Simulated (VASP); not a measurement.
# SrO (P1) in VASP: notebook

SrO is run at these levels: PBE; tasks: single point.

Program: VASP 6.6.1. These are calculated values, not measurements. Logs are shortened: lines on timing, memory, paths and dates and some standing lists are left out, and cuts for length are marked.

### Step 1. The cell of the first run

The typed cell holds 16 atoms: a = 6.829 Å, b = 6.829 Å, c = 7.551 Å, α = 90.00°, β = 90.00°, γ = 100.66°.

### Step 2. Single point, PBE

INCAR

```
ALGO = Normal
EDIFF = 1E-7
ENCUT = 520
GGA = PE
ISIF = 2
ISMEAR = -1
LASPH = True
LCHARG = False
LREAL = Auto
LWAVE = False
NBANDS = 78
NELM = 60
PREC = Accurate
SIGMA = 0.1551
```

KPOINTS

```
Automatic mesh
0
Gamma
  2 2 2
  0.5 0.5 0.5
```

POSCAR

```
SrO
1.0
   -2.1796601131      3.7752820591      5.2567107590
   -2.1796601131      3.7752820591     -5.2567107590
   -6.5389803393     -3.7752820591      0.0000000000
Sr O
8 8
Direct
    0.9898038803      0.0741122586      0.3127131942
    0.4585193371      0.5244698936      0.3332997607
    0.7427914017      0.7591592416      0.8441441639
    0.2064138855      0.2762575609      0.8308954942
    0.4526841096      0.0320427425      0.1770253395
    0.9647887891      0.5070320073      0.1516081813
    0.2403939572      0.7835071569      0.6421924159
    0.7167584121      0.2782722359      0.6827959642
    0.7054118945      0.2805475444      0.3474180101
    0.2110301648      0.7674463601      0.3338280028
    0.4685225565      0.0203474317      0.8259944679
    0.9316334555      0.4815837745      0.8329162178
    0.7503730490      0.7895576284      0.1928202044
    0.2220740306      0.2878712593      0.1536590630
    0.4503061352      0.5224141544      0.6772573328
    0.9456109526     -0.0231376115      0.6724173227
```

Potentials or basis: VASP PAW PBE potentials, release 64 (Sr_sv, O).

The run is started by

```bash
cat potpaw_PBE.64/Sr_sv/POTCAR potpaw_PBE.64/O/POTCAR > POTCAR
mpirun -np 1 vasp_std > vasp.out
```

OUTCAR:

```text
EDIFF = 1E-7
   ENCUT = 520
   GGA = PE
   ISIF = 2
   ISMEAR = -1
   LASPH = True
   LREAL = Auto
   NELM = 60
   PREC = Accurate

 ion  position               nearest neighbor table
   1  0.990  0.074  0.313-  14 2.29  13 2.47   9 2.62  16 2.80  10 2.80   6 3.23   5 3.39   8 3.77
                             5 3.77   7 3.78   2 4.01   6 4.03   4 4.07   3 4.32   4 4.32   3 4.71
   2  0.459  0.524  0.333-  14 2.47  10 2.58   9 2.58  15 2.60  13 2.65   7 3.43   5 3.56   6 3.62
                             5 3.67   8 3.74   6 3.74   1 4.01   3 4.34   4 4.34   4 4.38   3 4.48
   3  0.743  0.759  0.844-  16 2.25  12 2.48  13 2.64  15 2.65  11 2.82   6 3.41   8 3.48   7 3.70
                             8 3.78   7 3.79   5 3.88   4 4.29   1 4.32   2 4.34   4 4.45   2 4.48
   4  0.206  0.276  0.831-  15 2.43  14 2.44  12 2.54  11 2.72  16 2.73   6 3.47   8 3.53   8 3.66
                             5 3.67   7 3.70   7 3.71   1 4.07   3 4.29   1 4.32   2 4.34   2 4.38
   5  0.453  0.032  0.177-  10 2.51   9 2.54  14 2.57  11 2.65  13 2.85   1 3.39   2 3.56   2 3.67
                             4 3.67   1 3.77   3 3.88   7 4.05   6 4.31   8 4.35   8 4.42   6 4.42
   6  0.965  0.507  0.152-  12 2.42  14 2.51   9 2.59  10 2.60  13 2.65   1 3.23   3 3.41   4 3.47
                             2 3.62   2 3.74   1 4.03   8 4.11   5 4.31   7 4.42   5 4.42   8 4.52
   7  0.240  0.784  0.642-  10 2.34  11 2.46  15 2.50  16 2.61  12 3.03   2 3.43   3 3.70   4 3.70
                             4 3.71   1 3.78   3 3.79   5 4.05   8 4.25   6 4.42   8 4.50   5 4.51
   8  0.717  0.278  0.683-  12 2.15  11 2.46   9 2.53  15 2.69  16 2.81   3 3.48   4 3.53   4 3.66
                             2 3.74   1 3.77   3 3.78   6 4.11   7 4.25   5 4.35   5 4.42   7 4.50
   9  0.705  0.281  0.347-   8 2.53   5 2.54   2 2.58   6 2.59   1 2.62
  10  0.211  0.767  0.334-   7 2.34   5 2.51   2 2.58   6 2.60   1 2.80
  11  0.469  0.020  0.826-   7 2.46   8 2.46   5 2.65   4 2.72   3 2.82
  12  0.932  0.482  0.833-   8 2.15   6 2.42   3 2.48   4 2.54   7 3.03
  13  0.750  0.790  0.193-   1 2.47   3 2.64   6 2.65   2 2.65   5 2.85
  14  0.222  0.288  0.154-   1 2.29   4 2.44   2 2.47   6 2.51   5 2.57
  15  0.450  0.522  0.677-   4 2.43   7 2.50   2 2.60   3 2.65   8 2.69
  16  0.946  0.977  0.672-   3 2.25   7 2.61   4 2.73   1 2.80   8 2.81

  LATTYP: Found a base centered orthorhombic cell.
 ALAT       =     8.7186404524
 B/A-ratio  =     1.2058556119
 C/A-ratio  =     0.8660254038

  Lattice vectors:

 A1 = (  -2.1796601131,   3.7752820591,   5.2567107590)
 A2 = (  -2.1796601131,   3.7752820591,  -5.2567107590)
 A3 = (  -6.5389803393,  -3.7752820591,   0.0000000000)

Analysis of symmetry for initial positions (statically):
=====================================================================
 Subroutine PRICEL returns:
 Original cell was already a primitive cell.

 Routine SETGRP: Setting up the symmetry group for a
 base centered orthorhombic supercell.

 Subroutine GETGRP returns: Found  1 space group operations
 (whereof  1 operations were pure point group operations)
 out of a pool of  8 trial point group operations.

The static configuration has the point symmetry C_1 .

Analysis of symmetry for dynamics (positions and initial velocities):
=====================================================================
 Subroutine PRICEL returns:
 Original cell was already a primitive cell.

 Routine SETGRP: Setting up the symmetry group for a
 base centered orthorhombic supercell.

 Subroutine GETGRP returns: Found  1 space group operations
 (whereof  1 operations were pure point group operations)
 out of a pool of  8 trial point group operations.

The dynamic configuration has the point symmetry C_1 .

 Subroutine INISYM returns: Found  1 space group operations
 (whereof  1 operations are pure point group operations),
 and found     1 'primitive' translations

----------------------------------------------------------------------------------------

                                     Primitive cell

  volume of cell :     346.0527

  direct lattice vectors                    reciprocal lattice vectors
    -2.179660113  3.775282059  5.256710759    -0.057348391  0.099330327  0.095116514
    -2.179660113  3.775282059 -5.256710759    -0.057348391  0.099330327 -0.095116514
    -6.538980339 -3.775282059  0.000000000    -0.114696782 -0.066220218  0.000000000

  length of vectors
     6.829105420  6.829105420  7.550564118     0.149005043  0.149005043  0.132440435

  position of ions in fractional coordinates (direct lattice)
     0.989803880  0.074112259  0.312713194
     0.458519337  0.524469894  0.333299761
     0.742791402  0.759159242  0.844144164
     0.206413885  0.276257561  0.830895494
     0.452684110  0.032042743  0.177025339
     0.964788789  0.507032007  0.151608181
[... 8 lines left out ...]
     0.450306135  0.522414154  0.677257333
     0.945610953  0.976862389  0.672417323

  ion indices of the primitive-cell ions
   primitive index   ion index
                 1           1
                 2           2
                 3           3
                 4           4
                 5           5
                 6           6
[... 8 lines left out ...]
                15          15
                16          16

----------------------------------------------------------------------------------------

 KPOINTS: Automatic mesh

Automatic generation of k-mesh.
 Grid dimensions read from file:
 generate k-points for:    2    2    2

 Generating k-lattice:

  Cartesian coordinates                     Fractional coordinates (reciprocal lattice)
    -0.028674195  0.049665163  0.047558257     0.500000000 -0.000000000  0.000000000
    -0.028674195  0.049665163 -0.047558257    -0.000000000  0.500000000  0.000000000
    -0.057348391 -0.033110109  0.000000000    -0.000000000 -0.000000000  0.500000000

  Length of vectors
     0.074502522  0.074502522  0.066220218

  Shift w.r.t. Gamma in fractional coordinates (k-lattice)
     0.500000000  0.500000000  0.500000000

 Subroutine IBZKPT returns following result:
 ===========================================

 Found      4 irreducible k-points:

 Following reciprocal coordinates:
            Coordinates               Weight
  0.250000  0.250000  0.250000      2.000000
 -0.250000 -0.250000  0.250000      2.000000
 -0.250000  0.250000  0.250000      2.000000
  0.250000 -0.250000  0.250000      2.000000
   k-points           NKPTS =      4   k-points in BZ     NKDIM =      4   number of bands    NBANDS=     78
   number of dos      NEDOS =    301   number of ions     NIONS =     16
   total plane-waves  NPLWV = 163296
   dimension x,y,z NGX =    54 NGY =   54 NGZ =   56
   dimension x,y,z NGXF=   108 NGYF=  108 NGZF=  112
   ions per type =               8   8
   NGX,Y,Z   is equivalent  to a cutoff of  13.15, 13.15, 12.33 a.u.
   NGXF,Y,Z  is equivalent  to a cutoff of  26.29, 26.29, 24.66 a.u.
 SYSTEM =  unknown system
   PREC   = accura    normal or accurate (medium, high low for compatibility)
   ISTART =      0    job   : 0-new  1-cont  2-samecut
   ICHARG =      2    charge: 1-file 2-atom 10-const
   ISPIN  =      1    spin polarized calculation?
   LNONCOLLINEAR =      F non collinear calculations
   LSORBIT =      F    spin-orbit coupling
   LASPH  =      T    aspherical Exc in radial PAW
   ENCUT  =  520.0 eV  38.22 Ry    6.18 a.u.  12.70 12.70 14.04*2*pi/ulx,y,z
   NELM   =     60;   NELMIN=  2; NELMDL= -5     # of ELM steps
   EDIFF  = 0.1E-06   stopping-criterion for ELM
   LREAL  =      T    real-space projection
   EDIFFG = 0.1E-05   stopping-criterion for IOM
   NSW    =      0    number of steps for IOM
   IBRION =     -1    ionic relax: 0-MD 1-quasi-New 2-CG
   NFREE  =      0    steps in history (QN), initial steepest desc. (CG)
   ISIF   =      2    stress and relaxation
   ISYM   =      2    0-nonsym 1-usesym 2-fastsym
   POTIM  = 0.5000    time-step for ionic-motion
   TEBEG  =    0.0;   TEEND  =   0.0 temperature during run
   PSTRESS=    0.0 pullay stress
   NELECT =     128.0000    total number of electrons
   NUPDOWN=      -1.0000    fix difference up-down
   EMIN   =  10.00;   EMAX   =-10.00  energy-range for DOS
   EFERMI =   0.00;   METHOD = LEGACY
   ISMEAR =    -1;   SIGMA  =   0.16  broadening in eV -4-tet -1-fermi 0-gaus
   EFERMI_NEDOS =   21; number of points for ismear=-14 and -15
   IALGO  =     38    algorithm
   IMIX   =      4    mixing-type and parameters
     AMIX     =   0.40;   BMIX     =  1.00
     AMIX_MAG =   1.60;   BMIX_MAG =  1.00
  volume/ion in A,a.u.               =      21.63       145.95
  Fermi-wavevector in a.u.,A,eV,Ry     =   1.175161  2.220732 18.789695  1.381004
  Thomas-Fermi vector in A             =   2.311546
   LORBIT       =      0    0 simple, 1 ext, 2 COOP (PROOUT), +10 PAW based schemes
   GGA     = PE    functional components
   LHFCALC =     F    Hartree Fock is set to
   AEXX    =    0.0000 exact exchange contribution
   IVDW    =     0    specifies the selected vdW correction
   LEPSILON=     F    determine dielectric tensor
   LRPA    =     F    only Hartree local field effects (RPA)
 non-spin polarized calculation
  energy-cutoff  :      520.00
  volume of cell :      346.05
 maximum number of plane-waves:      9324
 NGX is ok and might be reduce to    50

 number of electron     128.0000005 magnetization

 Free energy of the ion-electron system (eV)
  ---------------------------------------------------
  ext. energy  EPLUGINS =         0.00000000
  ---------------------------------------------------
  free energy    TOTEN  =       -93.39058363 eV

  energy without entropy =      -93.39015076  energy(sigma->0) =      -93.39036720

 E-fermi :   2.2378     XC(G=0):  -8.6880

 val. band max:        0.5782285223   @ k =  -0.2500  -0.2500   0.2500
 cond. band min:       3.6510233926   @ k =  -0.2500   0.2500   0.2500
 fundamental gap:      3.0727948703
 Fermi energy:         2.2378399900

 k-point     1 :       0.2500    0.2500    0.2500
  band No.  band energies     occupation
      1     -32.4839      2.00000
      2     -32.3688      2.00000
      3     -32.2951      2.00000
      4     -32.2806      2.00000
      5     -32.1671      2.00000
      6     -31.8457      2.00000
[... 68 lines left out ...]
     75       6.8234      0.00000
     76       7.0201      0.00000
[... 235 lines left out ...]
     75       6.6486      0.00000
     76       6.8984      0.00000
 [bands above 76 left out]

------------------------ aborting loop because EDIFF is reached ----------------------------------------

  FORCE on cell =-STRESS in cart. coord.  units (eV):
  Direction    XX          YY          ZZ          XY          YZ          ZX
  --------------------------------------------------------------------------------------
  -------------------------------------------------------------------------------------
  Total       -0.5031393      0.1170811     -3.2446460     -0.3540031     -0.1682377     -0.0432798
  in kB       -2.3294669      0.5420698    -15.0222729     -1.6389866     -0.7789180     -0.2003794
  external PRESSURE =      -5.6032234 kB  Pullay stress =       0.0000000 kB

 VOLUME and BASIS-vectors are now :
 -----------------------------------------------------------------------------
  energy-cutoff  :      520.00
  volume of cell :      346.05
      direct lattice vectors                 reciprocal lattice vectors
    -2.179660113  3.775282059  5.256710759    -0.057348391  0.099330327  0.095116514
    -2.179660113  3.775282059 -5.256710759    -0.057348391  0.099330327 -0.095116514
    -6.538980339 -3.775282059  0.000000000    -0.114696782 -0.066220218  0.000000000

 POSITION                                       TOTAL-FORCE (eV/Angst)
 -----------------------------------------------------------------------------------
     -4.36380      2.83600      4.81353         0.090076     -3.538738      0.469225
     -4.32202      2.45276     -0.34668        -0.813472      0.863365      0.426528
     -8.79358      2.48341     -0.08604         0.288553     -0.726466     -1.226443
     -6.48527     -1.31464     -0.36715         0.536172      0.139082      0.671433
     -2.21410      1.16166      2.21119         0.376075      0.601859      1.151940
     -4.19943      4.98417      2.40629        -1.265397      0.028138     -1.489258
[... 8 lines left out ...]
     -6.54877      1.11546     -0.37905         0.319630      0.111979      0.191446
     -8.58726      4.71931     -0.16428        -0.522744      1.865055     -0.162463
 -----------------------------------------------------------------------------------
    total drift:                                0.007200      0.006126     -0.012488

  FREE ENERGIE OF THE ION-ELECTRON SYSTEM (eV)
  ---------------------------------------------------
  free  energy   TOTEN  =       -93.3905836330 eV

  energy  without entropy=      -93.3901507617  energy(sigma->0) =      -93.39036720
```

Wall time 2.4 min (1 thread of Intel Xeon 6975P-C (Granite Rapids), shared host); peak memory 0.42 GiB.

Results:

```yaml
Free_energy: -93.3906 eV
Pressure: -0.6 GPa
Largest_force: 3.571 eV/Å
Band_gap_on_the_k_mesh: 3.07 eV (least direct gap 3.09 eV)
```

Forces on the atoms (eV/Å):
```
Sr   0.090 -3.539  0.469
Sr  -0.813  0.863  0.427
Sr   0.289 -0.726 -1.226
Sr   0.536  0.139  0.671
Sr   0.376  0.602  1.152
Sr  -1.265  0.028 -1.489
Sr  -0.752 -0.832 -0.462
Sr   2.722 -1.360  0.100
O    0.547  0.475  0.214
O    0.481  0.907  0.222
O   -0.546 -0.421 -0.354
O   -2.190  1.311  0.358
O    0.867 -0.004 -0.312
O   -0.138  0.580  0.202
O    0.320  0.112  0.191
O   -0.523  1.865 -0.162
```

Caveat: the atoms stand as in a frame of molecular dynamics; a shifted mesh leaves out Γ, where band edges can lie; forces of over 1 eV/Å act on the atoms, so gaps and moduli don't describe the material at rest.

(Continued in part 2 of 2.)
